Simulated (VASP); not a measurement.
# Fe (Im-3m) in VASP: notebook

Fe is run at these levels: PBE; tasks: density of states.

All numbers are computed with VASP 6.6.1; they aren't measurements. Logs are shortened: lines on timing, memory, paths and dates and some standing lists are left out, and cuts for length are marked.

### 1 The cell of the first run

Symmetry: Im-3m, No. 229, cubic system. The conventional cell has a = 2.085 Å, b = 2.085 Å, c = 2.085 Å, α = 90.00°, β = 90.00°, γ = 90.00°. Within 2.4 Å of Fe (site symmetry m-3m) lie 14 Fe at 1.81 to 2.08 Å.

### 2 Density of states, PBE (volume scaled by 0.43)

Input file POSCAR:

```
Fe
1.0
   -1.0423114404      1.0423114404      1.0423114404
    1.0423114404     -1.0423114404      1.0423114404
    1.0423114404      1.0423114404     -1.0423114404
Fe
1
Direct
    0.0000000000      0.0000000000      0.0000000000
```

Input file INCAR.step1:

```
SYSTEM = Fe
PREC = Accurate ; ENCUT = 520
EDIFF = 1E-7 ; ISMEAR = -1
SIGMA = 0.1 ; LREAL = .False.
LASPH = .True. ; NELM = 60
ALGO = Normal ; ISIF = 2
LWAVE = .False. ; LCHARG = .True.
LMAXMIX = 4 ; GGA = PE
NBANDS = 10
```

Input file KPOINTS.step1:

```
regular mesh
0
Gamma
  21 21 21
  0 0 0
```

Input file INCAR.step2:

```
SYSTEM = Fe
PREC = Accurate ; ENCUT = 520
EDIFF = 1E-7 ; ISMEAR = -5
SIGMA = 0.1 ; LREAL = .False.
LASPH = .True. ; NELM = 60
ALGO = Normal ; ISIF = 2
LWAVE = .False. ; LCHARG = .False.
LMAXMIX = 4 ; GGA = PE
LORBIT = 11 ; NBANDS = 10
NEDOS = 1001 ; ICHARG = 11
```

Input file KPOINTS.step2:

```
regular mesh
0
Gamma
  32 32 32
  0 0 0
```

Potentials or basis: VASP PAW PBE potentials, release 64 (Fe).

The run is started by

```console
cat potpaw_PBE.64/Fe/POTCAR > POTCAR
cp INCAR.step1 INCAR
cp KPOINTS.step1 KPOINTS
mpirun -np 1 vasp_std > vasp.out
cp INCAR.step2 INCAR
cp KPOINTS.step2 KPOINTS
mpirun -np 1 vasp_std > vasp.out
```

OUTCAR:

```text
SYSTEM = Fe
   PREC = Accurate
   ENCUT = 520
   EDIFF = 1E-7
   ISMEAR = -5
   LREAL = .False.
   LASPH = .True.
   NELM = 60
   ISIF = 2
   GGA = PE
   LORBIT = 11
   ICHARG = 11

 ion  position               nearest neighbor table
   1  0.000  0.000  0.000-

  LATTYP: Found a body centered cubic cell.
 ALAT       =     2.0846228808

  Lattice vectors:

 A1 = (  -1.0423114404,   1.0423114404,   1.0423114404)
 A2 = (   1.0423114404,  -1.0423114404,   1.0423114404)
 A3 = (   1.0423114404,   1.0423114404,  -1.0423114404)

Analysis of symmetry for initial positions (statically):
=====================================================================
 Subroutine PRICEL returns:
 Original cell was already a primitive cell.

 Routine SETGRP: Setting up the symmetry group for a
 body centered cubic supercell.

 Subroutine GETGRP returns: Found 48 space group operations
 (whereof 48 operations were pure point group operations)
 out of a pool of 48 trial point group operations.

The static configuration has the point symmetry O_h .

Analysis of symmetry for dynamics (positions and initial velocities):
=====================================================================
 Subroutine PRICEL returns:
 Original cell was already a primitive cell.

 Routine SETGRP: Setting up the symmetry group for a
 body centered cubic supercell.

 Subroutine GETGRP returns: Found 48 space group operations
 (whereof 48 operations were pure point group operations)
 out of a pool of 48 trial point group operations.

The dynamic configuration has the point symmetry O_h .

 Subroutine INISYM returns: Found 48 space group operations
 (whereof 48 operations are pure point group operations),
 and found     1 'primitive' translations

----------------------------------------------------------------------------------------

                                     Primitive cell

  volume of cell :       4.5295

  direct lattice vectors                    reciprocal lattice vectors
    -1.042311440  1.042311440  1.042311440     0.000000000  0.479703072  0.479703072
     1.042311440 -1.042311440  1.042311440     0.479703072  0.000000000  0.479703072
     1.042311440  1.042311440 -1.042311440     0.479703072  0.479703072  0.000000000

  length of vectors
     1.805336372  1.805336372  1.805336372     0.678402590  0.678402590  0.678402590

  position of ions in fractional coordinates (direct lattice)
     0.000000000  0.000000000  0.000000000

  ion indices of the primitive-cell ions
   primitive index   ion index
                 1           1

----------------------------------------------------------------------------------------

 KPOINTS: regular mesh

Automatic generation of k-mesh.
 Grid dimensions read from file:
 generate k-points for:   32   32   32

 Generating k-lattice:

  Cartesian coordinates                     Fractional coordinates (reciprocal lattice)
     0.000000000  0.014990721  0.014990721     0.031250000  0.000000000  0.000000000
     0.014990721  0.000000000  0.014990721     0.000000000  0.031250000  0.000000000
     0.014990721  0.014990721  0.000000000     0.000000000  0.000000000  0.031250000

  Length of vectors
     0.021200081  0.021200081  0.021200081

  Shift w.r.t. Gamma in fractional coordinates (k-lattice)
     0.000000000  0.000000000  0.000000000

 TETIRR: Found  39615 inequivalent tetrahedra from   196608

 Subroutine IBZKPT returns following result:
 ===========================================

 Found    897 irreducible k-points:

 Following reciprocal coordinates:
            Coordinates               Weight
  0.000000  0.000000  0.000000      1.000000
  0.031250  0.000000  0.000000     12.000000
  0.062500  0.000000  0.000000     12.000000
  0.093750  0.000000  0.000000     12.000000
  0.125000  0.000000  0.000000     12.000000
  0.156250  0.000000  0.000000     12.000000
[... 16 lines left out ...]
  0.187500  0.031250 -0.000000     48.000000
  0.218750  0.031250  0.000000     48.000000
 [... further k-points ...]
   k-points           NKPTS =    897   k-points in BZ     NKDIM =    897   number of bands    NBANDS=     10
   number of dos      NEDOS =   1001   number of ions     NIONS =      1
   total plane-waves  NPLWV =   2744
   dimension x,y,z NGX =    14 NGY =   14 NGZ =   14
   dimension x,y,z NGXF=    28 NGYF=   28 NGZF=   28
   ions per type =               1
   NGX,Y,Z   is equivalent  to a cutoff of  12.89, 12.89, 12.89 a.u.
   NGXF,Y,Z  is equivalent  to a cutoff of  25.78, 25.78, 25.78 a.u.
 SYSTEM =  Fe
   PREC   = accura    normal or accurate (medium, high low for compatibility)
   ISTART =      0    job   : 0-new  1-cont  2-samecut
   ICHARG =     11    charge: 1-file 2-atom 10-const
   ISPIN  =      1    spin polarized calculation?
   LNONCOLLINEAR =      F non collinear calculations
   LSORBIT =      F    spin-orbit coupling
   LASPH  =      T    aspherical Exc in radial PAW
   ENCUT  =  520.0 eV  38.22 Ry    6.18 a.u.   3.36  3.36  3.36*2*pi/ulx,y,z
   NELM   =     60;   NELMIN=  2; NELMDL=  0     # of ELM steps
   EDIFF  = 0.1E-06   stopping-criterion for ELM
   LREAL  =      F    real-space projection
   EDIFFG = 0.1E-05   stopping-criterion for IOM
   NSW    =      0    number of steps for IOM
   IBRION =     -1    ionic relax: 0-MD 1-quasi-New 2-CG
   NFREE  =      0    steps in history (QN), initial steepest desc. (CG)
   ISIF   =      2    stress and relaxation
   ISYM   =      2    0-nonsym 1-usesym 2-fastsym
   POTIM  = 0.5000    time-step for ionic-motion
   TEBEG  =    0.0;   TEEND  =   0.0 temperature during run
   PSTRESS=    0.0 pullay stress
   NELECT =       8.0000    total number of electrons
   NUPDOWN=      -1.0000    fix difference up-down
   EMIN   =  10.00;   EMAX   =-10.00  energy-range for DOS
   EFERMI =   0.00;   METHOD = LEGACY
   ISMEAR =    -5;   SIGMA  =   0.10  broadening in eV -4-tet -1-fermi 0-gaus
   EFERMI_NEDOS =   21; number of points for ismear=-14 and -15
   IALGO  =     38    algorithm
   IMIX   =      4    mixing-type and parameters
     AMIX     =   0.40;   BMIX     =  1.00
     AMIX_MAG =   1.60;   BMIX_MAG =  1.00
  volume/ion in A,a.u.               =       4.53        30.57
  Fermi-wavevector in a.u.,A,eV,Ry     =   1.978885  3.739551 53.280247  3.915988
  Thomas-Fermi vector in A             =   2.999606
   LORBIT       =     11    0 simple, 1 ext, 2 COOP (PROOUT), +10 PAW based schemes
   GGA     = PE    functional components
   LHFCALC =     F    Hartree Fock is set to
   AEXX    =    0.0000 exact exchange contribution
   IVDW    =     0    specifies the selected vdW correction
   LEPSILON=     F    determine dielectric tensor
   LRPA    =     F    only Hartree local field effects (RPA)
 non-spin polarized calculation
 Fermi weights with tetrahedron method with Bloechl corrections
  energy-cutoff  :      520.00
  volume of cell :        4.53
 maximum number of plane-waves:       140
 NGX is ok and might be reduce to    14

 number of electron       8.0000009 magnetization

 Free energy of the ion-electron system (eV)
  ---------------------------------------------------
  ext. energy  EPLUGINS =         0.00000000
  ---------------------------------------------------
  free energy    TOTEN  =         4.72299952 eV

  energy without entropy =        4.72299952  energy(sigma->0) =        4.72299952

 E-fermi :  21.2012     XC(G=0): -19.1328

 val. band max:       21.2654061070   @ k =   0.3438   0.0312   0.0000
 cond. band min:      21.1577986396   @ k =   0.2812   0.0000   0.0000
 fundamental gap:     -0.1076074674
 Fermi energy:        21.2011547196

 k-point     1 :       0.0000    0.0000    0.0000
  band No.  band energies     occupation
      1       9.1502      2.00000
      2      15.4600      2.00000
      3      15.4600      2.00000
      4      15.4600      2.00000
      5      20.6080      2.00000
      6      20.6080      2.00000
      7      55.2934      0.00000
      8      55.2934      0.00000
      9      55.2934      0.00000
     10      68.3361      0.00000

 k-point     2 :       0.0312    0.0000    0.0000
  band No.  band energies     occupation
      1       9.2463      2.00000
      2      15.4092      2.00000
      3      15.4531      2.00000
      4      15.5421      2.00000
      5      20.5424      2.00000
      6      20.6119      2.00000
      7      55.2640      0.00000
      8      55.3126      0.00000
      9      55.4056      0.00000
     10      68.2474      0.00000

 k-point     3 :       0.0625    0.0000    0.0000
  band No.  band energies     occupation
      1       9.5255      2.00000
      2      15.2600      2.00000
      3      15.4306      2.00000
      4      15.7864      2.00000
      5      20.3633      2.00000
      6      20.6247      2.00000
      7      55.1625      0.00000
      8      55.3524      0.00000
      9      55.7361      0.00000
     10      67.6935      0.00000

 k-point     4 :       0.0938    0.0000    0.0000
  band No.  band energies     occupation
      1       9.9561      2.00000
      2      15.0220      2.00000
      3      15.3924      2.00000
      4      16.1871      2.00000
      5      20.1200      2.00000
      6      20.6481      2.00000
      7      54.9555      0.00000
      8      55.3611      0.00000
      9      56.2682      0.00000
     10      66.8315      0.00000
[... 222 lines left out ...]
 k-point    22 :       0.1562    0.0312    0.0000
  band No.  band energies     occupation
      1      11.1916      2.00000
      2      14.1442      2.00000
      3      15.3759      2.00000
      4      17.9407      2.00000
      5      19.5966      2.00000
      6      20.8332      2.04552
      7      53.6894      0.00000
      8      54.8178      0.00000
      9      58.2261      0.00000
     10      66.4078      0.00000

 k-point    23 :       0.1875    0.0313   -0.0000
  band No.  band energies     occupation
      1      11.2935      2.00000
      2      13.7254      2.00000
      3      15.8107      2.00000
      4      18.8093      2.00000
      5      19.5902      2.00000
      6      20.9326      2.02516
      7      52.9256      0.00000
      8      54.1308      0.00000
      9      59.2009      0.00000
     10      66.7656      0.00000

 k-point    24 :       0.2188    0.0312    0.0000
  band No.  band energies     occupation
      1      11.0559      2.00000
      2      13.2977      2.00000
      3      16.6030      2.00000
      4      19.6389      2.00000
      5      19.8233      2.00149
      6      21.0545      1.69756
      7      51.9920      0.00000
      8      53.2660      0.00000
      9      60.2099      0.00000
     10      66.1538      0.00000

 [... further k-points ...]
[... 5 lines left out ...]
  --------------------------------------------------------------------------------------
  -------------------------------------------------------------------------------------
  Total       38.8548381     38.8548381     38.8548381      0.0000000     -0.0000000      0.0000000
  in kB    13743.6846261  13743.6846261  13743.6846261      0.0000000     -0.0000000      0.0000000
  external PRESSURE =   13743.6846261 kB  Pullay stress =       0.0000000 kB

 VOLUME and BASIS-vectors are now :
 -----------------------------------------------------------------------------
  energy-cutoff  :      520.00
  volume of cell :        4.53
      direct lattice vectors                 reciprocal lattice vectors
    -1.042311440  1.042311440  1.042311440     0.000000000  0.479703072  0.479703072
     1.042311440 -1.042311440  1.042311440     0.479703072  0.000000000  0.479703072
     1.042311440  1.042311440 -1.042311440     0.479703072  0.479703072  0.000000000

 POSITION                                       TOTAL-FORCE (eV/Angst)
 -----------------------------------------------------------------------------------
      0.00000      0.00000      0.00000         0.000000      0.000000      0.000000
 -----------------------------------------------------------------------------------
    total drift:                               -0.000000     -0.000000     -0.000000

  FREE ENERGIE OF THE ION-ELECTRON SYSTEM (eV)
  ---------------------------------------------------
  free  energy   TOTEN  =         4.7229995179 eV

  energy  without entropy=        4.7229995179  energy(sigma->0) =        4.72299952

 total charge

# of ion       s       p       d       tot
------------------------------------------
    1        1.091   1.717   8.494  11.302
```

It took 46 s on 1 thread of AMD EPYC 7R43 (Zen 3), shared host; peak memory 0.18 GiB.

Caveat: the run has no spin polarisation; tetrahedron occupations give inexact forces and stress in metals. Spin polarisation is off, so any magnetic state and its effect on volume and gap are missing.

(Part 1 of 2 ends here.)
